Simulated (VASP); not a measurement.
# Sn2HO2 in VASP: single point with PBE+D3(BJ)

Aim: the single point of Sn2HO2 with PBE+D3(BJ).

All numbers are computed with VASP 6.6.1; they aren't measurements. Logs are shortened: lines on timing, memory, paths and dates and some standing lists are left out, and cuts for length are marked.

**1. The cell of the first run**

The cell holds a slab with vacuum, 5 atoms: a = 3.820 Å, b = 3.820 Å, c = 17.863 Å, α = 90.00°, β = 90.00°, γ = 90.00°.

**2. Single point, PBE+D3(BJ), collinear spin**

Input file INCAR:

```
SYSTEM = Sn2HO2
PREC = Accurate
ENCUT = 640
EDIFF = 1E-6
ISMEAR = 0
SIGMA = 0.05
LREAL = .FALSE.
LASPH = .TRUE.
NELM = 300
ALGO = Normal
ISIF = 2
LWAVE = .FALSE.
LCHARG = .TRUE.
ISPIN = 2
MAGMOM = 0 0 0 0 1
LORBIT = 11
LDIPOL = .TRUE.
IDIPOL = 3
DIPOL = 0.5 0.5 0.315
GGA = PE
IVDW = 12
LVHAR = .TRUE.
LVACPOTAV = .TRUE.
NBANDS = 32
GGA_COMPAT = .FALSE.
NELMDL = -8
AMIX = 0.1
BMIX = 1E-4
AMIX_MAG = 0.4
BMIX_MAG = 1E-4
KPAR = 4
```

Input file KPOINTS:

```
regular mesh
0
G
  7 7 1
  0 0 0
```

Input file POSCAR:

```
Sn2HO2
1.0
    3.8201526300      0.0002954461      0.0000000000
   -0.0003145178      3.8201526285      0.0000000000
    0.0000000000      0.0000000000     17.8630377374
Sn O H
2 2 1
Direct
    0.9999452828      0.9999452828      0.2239260790
    0.4999452828      0.4999452828      0.3562125228
    0.9999460977      0.4999460977      0.2900693009
    0.4999460977      0.9999460977      0.2900693009
    0.8749452828      0.8749452828      0.4133049819
```

Potentials or basis: VASP PAW PBE potentials, release 64 (Sn_d, O, H).

The run is started by

```sh
cat potpaw_PBE.64/Sn_d/POTCAR potpaw_PBE.64/O/POTCAR potpaw_PBE.64/H/POTCAR > POTCAR
mpirun -np 4 vasp_std > vasp.out
```

OUTCAR:

```text
SYSTEM = Sn2HO2
   PREC = Accurate
   ENCUT = 640
   EDIFF = 1E-6
   ISMEAR = 0
   LREAL = .FALSE.
   LASPH = .TRUE.
   NELM = 300
   ISIF = 2
   ISPIN = 2
   LORBIT = 11
   GGA = PE
   IVDW = 12
   NELMDL = -8
   AMIX = 0.1
   AMIX_MAG = 0.4
 IVDW          = 12

 ion  position               nearest neighbor table
   1  1.000  1.000  0.224-   4 2.25   3 2.25   4 2.25   3 2.25   2 3.59   2 3.59   2 3.59   2 3.59

   2  0.500  0.500  0.356-   3 2.25   4 2.25   3 2.25   4 2.25   5 2.27   1 3.59   1 3.59   1 3.59
                             1 3.59
   3  1.000  0.500  0.290-   2 2.25   1 2.25   2 2.25   1 2.25
   4  0.500  1.000  0.290-   1 2.25   2 2.25   1 2.25   2 2.25
   5  0.875  0.875  0.413-   2 2.27

  LATTYP: Found a simple tetragonal cell.
 ALAT       =     3.8201526414
 C/A-ratio  =     4.6760010434

  Lattice vectors:

 A1 = (   3.8201526300,   0.0002954461,   0.0000000000)
 A2 = (  -0.0003145178,   3.8201526285,   0.0000000000)
 A3 = (   0.0000000000,   0.0000000000,  17.8630377374)

Analysis of symmetry for initial positions (statically):
=====================================================================
 Subroutine PRICEL returns:
 Original cell was already a primitive cell.

 Routine SETGRP: Setting up the symmetry group for a
 simple tetragonal supercell.

 Subroutine GETGRP returns: Found  2 space group operations
 (whereof  2 operations were pure point group operations)
 out of a pool of 16 trial point group operations.

The static configuration has the point symmetry C_1h.

Analysis of symmetry for dynamics (positions and initial velocities):
=====================================================================
 Subroutine PRICEL returns:
 Original cell was already a primitive cell.

 Routine SETGRP: Setting up the symmetry group for a
 simple tetragonal supercell.

 Subroutine GETGRP returns: Found  2 space group operations
 (whereof  2 operations were pure point group operations)
 out of a pool of 16 trial point group operations.

The dynamic configuration has the point symmetry C_1h.

Analysis of structural, dynamic, and magnetic symmetry:
=====================================================================
 Subroutine PRICEL returns:
 Original cell was already a primitive cell.

 Routine SETGRP: Setting up the symmetry group for a
 simple tetragonal supercell.

 Subroutine GETGRP returns: Found  2 space group operations
 (whereof  2 operations were pure point group operations)
 out of a pool of 16 trial point group operations.

The overall configuration has the point symmetry C_1h.

 Subroutine INISYM returns: Found  2 space group operations
 (whereof  2 operations are pure point group operations),
 and found     1 'primitive' translations

----------------------------------------------------------------------------------------

                                     Primitive cell

  volume of cell :     260.6854

  direct lattice vectors                    reciprocal lattice vectors
     3.820152630  0.000295446  0.000000000     0.261769644  0.000021552  0.000000000
    -0.000314518  3.820152628  0.000000000    -0.000020245  0.261769644  0.000000000
     0.000000000  0.000000000 17.863037737     0.000000000  0.000000000  0.055981520

  length of vectors
     3.820152641  3.820152641 17.863037737     0.261769645  0.261769645  0.055981520

  position of ions in fractional coordinates (direct lattice)
     0.999945283  0.999945283  0.223926079
     0.499945283  0.499945283  0.356212523
     0.999946098  0.499946098  0.290069301
     0.499946098  0.999946098  0.290069301
     0.874945283  0.874945283  0.413304982

  ion indices of the primitive-cell ions
   primitive index   ion index
                 1           1
                 2           2
                 3           3
                 4           4
                 5           5
[... 28 lines left out ...]
            Coordinates               Weight
  0.000000  0.000000  0.000000      1.000000
  0.142857 -0.000000  0.000000      4.000000
  0.285714 -0.000000  0.000000      4.000000
  0.428571 -0.000000  0.000000      4.000000
  0.142857  0.142857  0.000000      2.000000
 -0.142857  0.142857  0.000000      2.000000
[... 8 lines left out ...]
  0.428571  0.428571  0.000000      2.000000
 -0.428571  0.428571  0.000000      2.000000
   k-points           NKPTS =     16   k-points in BZ     NKDIM =     16   number of bands    NBANDS=     32
   number of dos      NEDOS =    301   number of ions     NIONS =      5
   total plane-waves  NPLWV = 153600
   dimension x,y,z NGX =    32 NGY =   32 NGZ =  150
   dimension x,y,z NGXF=    64 NGYF=   64 NGZF=  300
   ions per type =               2   2   1
   NGX,Y,Z   is equivalent  to a cutoff of  13.93, 13.93, 13.96 a.u.
   NGXF,Y,Z  is equivalent  to a cutoff of  27.85, 27.85, 27.92 a.u.
 SYSTEM =  Sn2HO2
   PREC   = accura    normal or accurate (medium, high low for compatibility)
   ISTART =      0    job   : 0-new  1-cont  2-samecut
   ICHARG =      2    charge: 1-file 2-atom 10-const
   ISPIN  =      2    spin polarized calculation?
   LNONCOLLINEAR =      F non collinear calculations
   LSORBIT =      F    spin-orbit coupling
   LASPH  =      T    aspherical Exc in radial PAW
   ENCUT  =  640.0 eV  47.04 Ry    6.86 a.u.   7.88  7.88 36.85*2*pi/ulx,y,z
   NELM   =    300;   NELMIN=  2; NELMDL= -8     # of ELM steps
   EDIFF  = 0.1E-05   stopping-criterion for ELM
   LREAL  =      F    real-space projection
   EDIFFG = 0.1E-04   stopping-criterion for IOM
   NSW    =      0    number of steps for IOM
   IBRION =     -1    ionic relax: 0-MD 1-quasi-New 2-CG
   NFREE  =      0    steps in history (QN), initial steepest desc. (CG)
   ISIF   =      2    stress and relaxation
   ISYM   =      2    0-nonsym 1-usesym 2-fastsym
   POTIM  = 0.5000    time-step for ionic-motion
   TEBEG  =    0.0;   TEEND  =   0.0 temperature during run
   PSTRESS=    0.0 pullay stress
   NELECT =      41.0000    total number of electrons
   NUPDOWN=      -1.0000    fix difference up-down
   EMIN   =  10.00;   EMAX   =-10.00  energy-range for DOS
   EFERMI =   0.00;   METHOD = LEGACY
   ISMEAR =     0;   SIGMA  =   0.05  broadening in eV -4-tet -1-fermi 0-gaus
   EFERMI_NEDOS =   21; number of points for ismear=-14 and -15
   IALGO  =     38    algorithm
   IMIX   =      4    mixing-type and parameters
     AMIX     =   0.10;   BMIX     =  0.00
     AMIX_MAG =   0.40;   BMIX_MAG =  0.00
  volume/ion in A,a.u.               =      52.14       351.84
  Fermi-wavevector in a.u.,A,eV,Ry     =   0.883684  1.669921 10.624765  0.780898
  Thomas-Fermi vector in A             =   2.004484
   LORBIT       =     11    0 simple, 1 ext, 2 COOP (PROOUT), +10 PAW based schemes
   GGA     = PE    functional components
   LHFCALC =     F    Hartree Fock is set to
   AEXX    =    0.0000 exact exchange contribution
   IVDW    =    12    specifies the selected vdW correction
   LEPSILON=     F    determine dielectric tensor
   LRPA    =     F    only Hartree local field effects (RPA)
 spin polarized calculation
 Gauss-broadening in eV      SIGMA  =   0.05
  energy-cutoff  :      640.00
  volume of cell :      260.69
 maximum number of plane-waves:      9619
   NGX = 15   NGY = 15   NGZ = 73

 dipolmoment           0.000000      0.000000     -0.006421 electrons x Angstroem

 number of electron      41.0000019 magnetization       0.0237534

 number of electron      41.0000020 magnetization      -0.0061754

 dipolmoment           0.000000      0.000000      0.078542 electrons x Angstroem

 Free energy of the ion-electron system (eV)
  ---------------------------------------------------
  ext. energy  EPLUGINS =         0.00000000
  ---------------------------------------------------
  free energy    TOTEN  =       -24.14255316 eV

  energy without entropy =      -24.14070824  energy(sigma->0) =      -24.14163070

 E-fermi :  -2.0173     XC(G=0):  -3.7019

 val. band max:       -2.0746380920   @ k =   0.4286  -0.0000   0.0000
 cond. band min:      -2.0088976985   @ k =   0.2857   0.2857   0.0000
 fundamental gap:      0.0657403935
 Fermi energy:        -2.0172834560

 spin component 1

 k-point     1 :       0.0000    0.0000    0.0000
  band No.  band energies     occupation
      1     -23.3225      1.00000
      2     -23.0520      1.00000
      3     -23.0460      1.00000
      4     -23.0122      1.00000
      5     -22.9734      1.00000
      6     -22.9186      1.00000
[... 549 lines left out ...]
     31       7.0803      0.00000
     32       7.3527      0.00000
 Fermi energy:        -2.0172834560

 spin component 2

 k-point     1 :       0.0000    0.0000    0.0000
  band No.  band energies     occupation
      1     -23.3228      1.00000
      2     -23.0523      1.00000
      3     -23.0464      1.00000
      4     -23.0126      1.00000
      5     -22.9738      1.00000
      6     -22.9187      1.00000
[... 549 lines left out ...]
     31       7.0798      0.00000
     32       7.3521      0.00000

------------------------ aborting loop because EDIFF is reached ----------------------------------------

 Edisp (eV)   -0.64806

 E8    (eV) :    -0.2800

  FORCE on cell =-STRESS in cart. coord.  units (eV):
  Direction    XX          YY          ZZ          XY          YZ          ZX
  --------------------------------------------------------------------------------------
  -------------------------------------------------------------------------------------
  Total      -2.61983    -2.61998     0.34404    -0.47701    -0.12645    -0.12643
  in kB     -16.10151   -16.10245     2.11445    -2.93172    -0.77716    -0.77703
  external pressure =      -10.03 kB  Pullay stress =        0.00 kB

 VOLUME and BASIS-vectors are now :
 -----------------------------------------------------------------------------
  energy-cutoff  :      640.00
  volume of cell :      260.69
      direct lattice vectors                 reciprocal lattice vectors
     3.820152630  0.000295446  0.000000000     0.261769644  0.000021552  0.000000000
    -0.000314518  3.820152628  0.000000000    -0.000020245  0.261769644  0.000000000
     0.000000000  0.000000000 17.863037737     0.000000000  0.000000000  0.055981520

 POSITION                                       TOTAL-FORCE (eV/Angst)
 -----------------------------------------------------------------------------------
      3.81963      3.82024      4.00000         0.022708      0.022711      0.150826
      1.90971      1.91001      6.36304         0.517555      0.517637      0.532188
      3.81979      1.91017      5.18152         0.047549     -0.264977     -0.346424
      1.90956      3.82009      5.18152        -0.264984      0.047507     -0.346424
      3.34215      3.34268      7.38288        -0.322827     -0.322878      0.009834
 -----------------------------------------------------------------------------------
    total drift:                                0.000073      0.000073     -0.000557

  FREE ENERGIE OF THE ION-ELECTRON SYSTEM (eV)
  ---------------------------------------------------
  free  energy   TOTEN  =       -24.7906119465 eV

  energy  without entropy=      -24.7887670236  energy(sigma->0) =      -24.78968949

 vacuum level on the upper side and lower side of the slab         3.672         2.699

 total charge

# of ion       s       p       d       tot
------------------------------------------
    1        1.275   0.769  10.054  12.099
    2        1.165   0.761  10.074  12.000
    3        1.574   3.423   0.000   4.997
    4        1.574   3.423   0.000   4.997
    5        0.429   0.003   0.000   0.431
--------------------------------------------------
tot          6.017   8.379  20.128  34.524

 magnetization (x)

# of ion       s       p       d       tot
------------------------------------------
    1       -0.000   0.000  -0.000  -0.000
    2       -0.001  -0.000  -0.000  -0.001
    3       -0.000  -0.000   0.000  -0.000
    4       -0.000  -0.000   0.000  -0.000
    5       -0.001  -0.000   0.000  -0.001
--------------------------------------------------
tot         -0.002  -0.001  -0.000  -0.003
```

Wall time 1.9 min (4 MPI ranks of Intel Xeon 6975P-C (Granite Rapids), shared host); peak memory 0.7 GiB.

Results:

```
Free energy                                           : -24.7906 eV
Largest force                                         : 0.905 eV/Å
Net moment                                            : -0.01 μB per cell
Valence electrons inside the program's atomic spheres : Sn 12.10, 12.00; O 5.00; H 0.43
Dispersion energy per atom                            : -0.130 eV
```

Forces in eV/Å, atoms in the order of the input:
```
Sn   0.023  0.023  0.151
Sn   0.518  0.518  0.532
O    0.048 -0.265 -0.346
O   -0.265  0.048 -0.346
H   -0.323 -0.323  0.010
```

Levels at points of the mesh, in eV from the Fermi level:
Spin up:
| k point | band 16 | band 17 | band 18 | band 19 | band 20 | band 21 | band 22 | band 23 | band 24 | band 25 |
| --- | --- | --- | --- | --- | --- | --- | --- | --- | --- | --- |
| (0.00, 0.00, 0.00) | -4.74 | -2.68 | -2.30 | -2.29 | -1.21 | 0.96 | 2.53 | 3.73 | 4.70 | 5.00 |
Spin down:
| k point | band 17 | band 18 | band 19 | band 20 | band 21 | band 22 | band 23 | band 24 |
| --- | --- | --- | --- | --- | --- | --- | --- | --- |
| (0.00, 0.00, 0.00) | -2.68 | -2.30 | -2.29 | -1.21 | 0.96 | 2.53 | 3.73 | 4.70 |

Caveat: spin-orbit coupling is left out, which moves the levels of the heavy elements.
